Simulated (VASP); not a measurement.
# GaSe (P6_3/mmc) in VASP: further runs

GaSe is run at these levels: r2SCAN; tasks: single point.

Everything below comes from runs of VASP 6.6.1. Logs are shortened: lines on timing, memory, paths and dates and some standing lists are left out, and cuts for length are marked.

## 1. The cell of the first run

It takes space group P6_3/mmc (No. 194, hexagonal). The conventional cell has a = 3.773 Å, b = 3.773 Å, c = 16.526 Å, α = 90.00°, β = 90.00°, γ = 120.00°. Ga (site symmetry 3m) has 1 Ga at 2.44 Å and 3 Se at 2.47 Å within 3.2 Å. Within 3.3 Å of Se (site symmetry 3m) lie 3 Ga at 2.47 Å.

## 2. Single point, r2SCAN

POSCAR

```
GaSe
1.0
    3.7725747100      0.0000000000      0.0000000000
   -1.8862873600      3.2671455400      0.0000000000
    0.0000000000      0.0000000000     16.5256095800
Ga Se
4 4
Direct
    0.3333333300      0.6666666700      0.1761417700
    0.6666666700      0.3333333300      0.6761417700
    0.6666666700      0.3333333300      0.8238582300
    0.3333333300      0.6666666700      0.3238582300
    0.3333333300      0.6666666700      0.6061295400
    0.6666666700      0.3333333300      0.1061295400
    0.6666666700      0.3333333300      0.3938704600
    0.3333333300      0.6666666700      0.8938704600
```

INCAR.step1

```
ALGO = Normal ; EDIFF = 1E-5
ENCUT = 550 ; GGA = PE
GGA_COMPAT = False ; ISMEAR = 0
LASPH = True ; LCHARG = False
LREAL = False ; LWAVE = True
NBANDS = 48 ; NELM = 120
PREC = Accurate ; SIGMA = 0.1
```

INCAR.step2

```
ALGO = Normal ; EDIFF = 1E-6
ENCUT = 550 ; GGA_COMPAT = False
ISIF = 2 ; ISMEAR = 0
ISTART = 1 ; LASPH = True
LCHARG = True ; LELF = True
LMIXTAU = True ; LREAL = False
LVHAR = True ; LWAVE = False
METAGGA = R2SCAN ; NBANDS = 48
NELM = 120 ; PREC = Accurate
SIGMA = 0.1
```

KPOINTS

```
k-points
0
Gamma
  6 6 1
```

Potentials or basis: VASP PAW PBE potentials, release 64 (Ga_d, Se).

Launch:

```bash
$ cat potpaw_PBE.64/Ga_d/POTCAR potpaw_PBE.64/Se/POTCAR > POTCAR
$ cp INCAR.step1 INCAR
$ mpirun -np 1 vasp_std > vasp.out
$ cp INCAR.step2 INCAR
$ mpirun -np 1 vasp_std > vasp.out
```

OUTCAR:

```text
EDIFF = 1E-6
   ENCUT = 550
   ISIF = 2
   ISMEAR = 0
   ISTART = 1
   LASPH = True
   LREAL = False
   METAGGA = R2SCAN
   NELM = 120
   PREC = Accurate

 ion  position               nearest neighbor table
   1  0.333  0.667  0.176-   4 2.44   6 2.47   6 2.47   6 2.47
   2  0.667  0.333  0.676-   3 2.44   5 2.47   5 2.47   5 2.47
   3  0.667  0.333  0.824-   2 2.44   8 2.47   8 2.47   8 2.47
   4  0.333  0.667  0.324-   1 2.44   7 2.47   7 2.47   7 2.47
   5  0.333  0.667  0.606-   2 2.47   2 2.47   2 2.47
   6  0.667  0.333  0.106-   1 2.47   1 2.47   1 2.47
   7  0.667  0.333  0.394-   4 2.47   4 2.47   4 2.47
   8  0.333  0.667  0.894-   3 2.47   3 2.47   3 2.47

  LATTYP: Found a hexagonal cell.
 ALAT       =     3.7725747100
 C/A-ratio  =     4.3804591957

  Lattice vectors:

 A1 = (   3.7725747100,   0.0000000000,   0.0000000000)
 A2 = (  -1.8862873600,   3.2671455400,   0.0000000000)
 A3 = (   0.0000000000,   0.0000000000,  16.5256095800)

Analysis of symmetry for initial positions (statically):
=====================================================================
 Subroutine PRICEL returns:
 Original cell was already a primitive cell.

 Routine SETGRP: Setting up the symmetry group for a
 hexagonal supercell.

 Subroutine GETGRP returns: Found 24 space group operations
 (whereof 12 operations were pure point group operations)
 out of a pool of 24 trial point group operations.

The static configuration has the point symmetry D_3d.
 The point group associated with its full space group is D_6h.

Analysis of symmetry for dynamics (positions and initial velocities):
=====================================================================
 Subroutine PRICEL returns:
 Original cell was already a primitive cell.

 Routine SETGRP: Setting up the symmetry group for a
 hexagonal supercell.

 Subroutine GETGRP returns: Found 24 space group operations
 (whereof 12 operations were pure point group operations)
 out of a pool of 24 trial point group operations.

The dynamic configuration has the point symmetry D_3d.
 The point group associated with its full space group is D_6h.

 Subroutine INISYM returns: Found 24 space group operations
 (whereof 12 operations are pure point group operations),
 and found     1 'primitive' translations

----------------------------------------------------------------------------------------

                                     Primitive cell

  volume of cell :     203.6872

  direct lattice vectors                    reciprocal lattice vectors
     3.772574710  0.000000000  0.000000000     0.265070960  0.153038790  0.000000000
    -1.886287360  3.267145540  0.000000000     0.000000000  0.306077580  0.000000000
     0.000000000  0.000000000 16.525609580     0.000000000  0.000000000  0.060512140

  length of vectors
     3.772574710  3.772574716 16.525609580     0.306077580  0.306077580  0.060512140

  position of ions in fractional coordinates (direct lattice)
     0.333333330  0.666666670  0.176141770
     0.666666670  0.333333330  0.676141770
     0.666666670  0.333333330  0.823858230
     0.333333330  0.666666670  0.323858230
     0.333333330  0.666666670  0.606129540
     0.666666670  0.333333330  0.106129540
     0.666666670  0.333333330  0.393870460
     0.333333330  0.666666670  0.893870460

  ion indices of the primitive-cell ions
   primitive index   ion index
                 1           1
                 2           2
                 3           3
                 4           4
                 5           5
                 6           6
                 7           7
                 8           8

----------------------------------------------------------------------------------------

 KPOINTS: k-points

Automatic generation of k-mesh.
 Grid dimensions read from file:
 generate k-points for:    6    6    1

 Generating k-lattice:

  Cartesian coordinates                     Fractional coordinates (reciprocal lattice)
     0.044178493  0.025506465  0.000000000     0.166666667 -0.000000000  0.000000000
     0.000000000  0.051012930  0.000000000     0.000000000  0.166666667  0.000000000
     0.000000000  0.000000000  0.060512140     0.000000000  0.000000000  1.000000000

  Length of vectors
     0.051012930  0.051012930  0.060512140

  Shift w.r.t. Gamma in fractional coordinates (k-lattice)
     0.000000000  0.000000000  0.000000000

 Subroutine IBZKPT returns following result:
 ===========================================

 Found      7 irreducible k-points:

 Following reciprocal coordinates:
            Coordinates               Weight
  0.000000  0.000000  0.000000      1.000000
  0.166667  0.000000  0.000000      6.000000
  0.333333  0.000000  0.000000      6.000000
  0.500000  0.000000  0.000000      3.000000
  0.166667  0.166667  0.000000      6.000000
  0.333333  0.166667  0.000000     12.000000
  0.333333  0.333333  0.000000      2.000000
   k-points           NKPTS =      7   k-points in BZ     NKDIM =      7   number of bands    NBANDS=     48
   number of dos      NEDOS =    301   number of ions     NIONS =      8
   total plane-waves  NPLWV = 113400
   dimension x,y,z NGX =    30 NGY =   30 NGZ =  126
   dimension x,y,z NGXF=    60 NGYF=   60 NGZF=  252
   ions per type =               4   4
   NGX,Y,Z   is equivalent  to a cutoff of  13.22, 13.22, 12.68 a.u.
   NGXF,Y,Z  is equivalent  to a cutoff of  26.44, 26.44, 25.35 a.u.
 SYSTEM =  unknown system
   PREC   = accura    normal or accurate (medium, high low for compatibility)
   ISTART =      1    job   : 0-new  1-cont  2-samecut
   ICHARG =      0    charge: 1-file 2-atom 10-const
   ISPIN  =      1    spin polarized calculation?
   LNONCOLLINEAR =      F non collinear calculations
   LSORBIT =      F    spin-orbit coupling
   LASPH  =      T    aspherical Exc in radial PAW
   ENCUT  =  550.0 eV  40.42 Ry    6.36 a.u.   7.21  7.21 31.60*2*pi/ulx,y,z
   NELM   =    120;   NELMIN=  2; NELMDL=  0     # of ELM steps
   EDIFF  = 0.1E-05   stopping-criterion for ELM
   LREAL  =      F    real-space projection
   EDIFFG = 0.1E-04   stopping-criterion for IOM
   NSW    =      0    number of steps for IOM
   IBRION =     -1    ionic relax: 0-MD 1-quasi-New 2-CG
   NFREE  =      0    steps in history (QN), initial steepest desc. (CG)
   ISIF   =      2    stress and relaxation
   ISYM   =      2    0-nonsym 1-usesym 2-fastsym
   POTIM  = 0.5000    time-step for ionic-motion
   TEBEG  =    0.0;   TEEND  =   0.0 temperature during run
   PSTRESS=    0.0 pullay stress
   NELECT =      76.0000    total number of electrons
   NUPDOWN=      -1.0000    fix difference up-down
   EMIN   =  10.00;   EMAX   =-10.00  energy-range for DOS
   EFERMI =   0.00;   METHOD = LEGACY
   ISMEAR =     0;   SIGMA  =   0.10  broadening in eV -4-tet -1-fermi 0-gaus
   EFERMI_NEDOS =   21; number of points for ismear=-14 and -15
   IALGO  =     38    algorithm
   IMIX   =      4    mixing-type and parameters
     AMIX     =   0.40;   BMIX     =  1.00
     AMIX_MAG =   1.60;   BMIX_MAG =  1.00
  volume/ion in A,a.u.               =      25.46       171.82
  Fermi-wavevector in a.u.,A,eV,Ry     =   1.178577  2.227188 18.899099  1.389045
  Thomas-Fermi vector in A             =   2.314904
   LORBIT       =      0    0 simple, 1 ext, 2 COOP (PROOUT), +10 PAW based schemes
   METAGGA = R2SCAN    functional components
   LHFCALC =     F    Hartree Fock is set to
   AEXX    =    0.0000 exact exchange contribution
   IVDW    =     0    specifies the selected vdW correction
   LEPSILON=     F    determine dielectric tensor
   LRPA    =     F    only Hartree local field effects (RPA)
 non-spin polarized calculation
 Gauss-broadening in eV      SIGMA  =   0.10
  energy-cutoff  :      550.00
  volume of cell :      203.69
 maximum number of plane-waves:      5997
 NGX is ok and might be reduce to    30

 number of electron      76.0000019 magnetization

 Free energy of the ion-electron system (eV)
  ---------------------------------------------------
  ext. energy  EPLUGINS =         0.00000000
  ---------------------------------------------------
  free energy    TOTEN  =      -108.49951308 eV

  energy without entropy =     -108.49951308  energy(sigma->0) =     -108.49951308

 E-fermi :   3.1645     XC(G=0):  -9.6328

 val. band max:        2.6970938088   @ k =   0.0000   0.0000   0.0000
 cond. band min:       4.2107797324   @ k =   0.0000   0.0000   0.0000
 fundamental gap:      1.5136859236
 Fermi energy:         3.1645030061

 k-point     1 :       0.0000    0.0000    0.0000
  band No.  band energies     occupation
      1     -12.8028      2.00000
      2     -12.8021      2.00000
      3     -12.6751      2.00000
      4     -12.6751      2.00000
      5     -12.6750      2.00000
      6     -12.6750      2.00000
[... 40 lines left out ...]
     47       8.5555      0.00000
     48       8.5555      0.00000

 k-point     2 :       0.1667    0.0000    0.0000
  band No.  band energies     occupation
      1     -12.8160      2.00000
      2     -12.8135      2.00000
      3     -12.7367      2.00000
      4     -12.7336      2.00000
      5     -12.7011      2.00000
      6     -12.6949      2.00000
[... 40 lines left out ...]
     47       7.8982      0.00000
     48       8.2765      0.00000

 k-point     3 :       0.3333    0.0000    0.0000
  band No.  band energies     occupation
      1     -12.8787      2.00000
      2     -12.8745      2.00000
      3     -12.7959      2.00000
      4     -12.7907      2.00000
      5     -12.7592      2.00000
      6     -12.7584      2.00000
[... 40 lines left out ...]
     47       7.7757      0.00000
     48       7.9038      0.00000

 k-point     4 :       0.5000    0.0000    0.0000
  band No.  band energies     occupation
      1     -12.9088      2.00000
      2     -12.9065      2.00000
      3     -12.8280      2.00000
      4     -12.8252      2.00000
      5     -12.7582      2.00000
      6     -12.7578      2.00000
[... 40 lines left out ...]
     47       7.6237      0.00000
     48       7.8964      0.00000

 k-point     5 :       0.1667    0.1667    0.0000
  band No.  band energies     occupation
      1     -12.8596      2.00000
      2     -12.8550      2.00000
      3     -12.7753      2.00000
      4     -12.7693      2.00000
      5     -12.7587      2.00000
      6     -12.7575      2.00000
[... 40 lines left out ...]
     47       8.1309      0.00000
     48       8.4761      0.00000

 k-point     6 :       0.3333    0.1667    0.0000
  band No.  band energies     occupation
      1     -12.9018      2.00000
      2     -12.8993      2.00000
      3     -12.8242      2.00000
      4     -12.8212      2.00000
      5     -12.7586      2.00000
      6     -12.7582      2.00000
[... 40 lines left out ...]
     47       7.9006      0.00000
     48       8.0769      0.00000

 k-point     7 :       0.3333    0.3333    0.0000
  band No.  band energies     occupation
      1     -12.9076      2.00000
      2     -12.9076      2.00000
      3     -12.8336      2.00000
      4     -12.8336      2.00000
      5     -12.7577      2.00000
      6     -12.7577      2.00000
[... 40 lines left out ...]
     47       9.4135      0.00000
     48       9.4135      0.00000

------------------------ aborting loop because EDIFF is reached ----------------------------------------

  FORCE on cell =-STRESS in cart. coord.  units (eV):
  Direction    XX          YY          ZZ          XY          YZ          ZX
  --------------------------------------------------------------------------------------
  -------------------------------------------------------------------------------------
  Total        0.0440187      0.0440187     -0.0236064     -0.0000000      0.0000000      0.0000000
  in kB        0.3462457      0.3462457     -0.1856847     -0.0000000      0.0000000      0.0000000
  external PRESSURE =       0.1689356 kB  Pullay stress =       0.0000000 kB

 VOLUME and BASIS-vectors are now :
 -----------------------------------------------------------------------------
  energy-cutoff  :      550.00
  volume of cell :      203.69
      direct lattice vectors                 reciprocal lattice vectors
     3.772574710  0.000000000  0.000000000     0.265070960  0.153038790  0.000000000
    -1.886287360  3.267145540  0.000000000     0.000000000  0.306077580  0.000000000
     0.000000000  0.000000000 16.525609580     0.000000000  0.000000000  0.060512140

 POSITION                                       TOTAL-FORCE (eV/Angst)
 -----------------------------------------------------------------------------------
     -0.00000      2.17810      2.91085         0.000000      0.000000     -0.003865
      1.88629      1.08905     11.17365        -0.000000     -0.000000     -0.003865
      1.88629      1.08905     13.61476        -0.000000     -0.000000      0.003865
     -0.00000      2.17810      5.35195        -0.000000      0.000000      0.003865
     -0.00000      2.17810     10.01666         0.000000     -0.000000      0.037882
      1.88629      1.08905      1.75386        -0.000000      0.000000      0.037882
      1.88629      1.08905      6.50895         0.000000      0.000000     -0.037882
     -0.00000      2.17810     14.77175         0.000000     -0.000000     -0.037882
 -----------------------------------------------------------------------------------
    total drift:                               -0.000017      0.000010     -0.000005

  FREE ENERGIE OF THE ION-ELECTRON SYSTEM (eV)
  ---------------------------------------------------
  free  energy   TOTEN  =      -108.4995130781 eV

  energy  without entropy=     -108.4995130781  energy(sigma->0) =     -108.49951308
```

It took 9.5 min on 1 thread of Oxide Virtual Turin-like, shared host; peak memory 0.36 GiB.

What came out:

| Property | Result |
| --- | --- |
| Free energy | -108.4995 eV |
| Pressure | 0.0 GPa |
| Largest force | 0.038 eV/Å |
| Band gap on the k mesh | 1.51 eV |

Forces in eV/Å, atoms in the order of the input:
```
Ga   0.000  0.000 -0.004
Ga   0.000  0.000 -0.004
Ga   0.000  0.000  0.004
Ga   0.000  0.000  0.004
Se   0.000  0.000  0.038
Se   0.000  0.000  0.038
Se   0.000  0.000 -0.038
Se   0.000  0.000 -0.038
```

Caveat: the PAW data sets were made with another functional, which shifts forces and pressure a little.

[end of part 1 of 2]
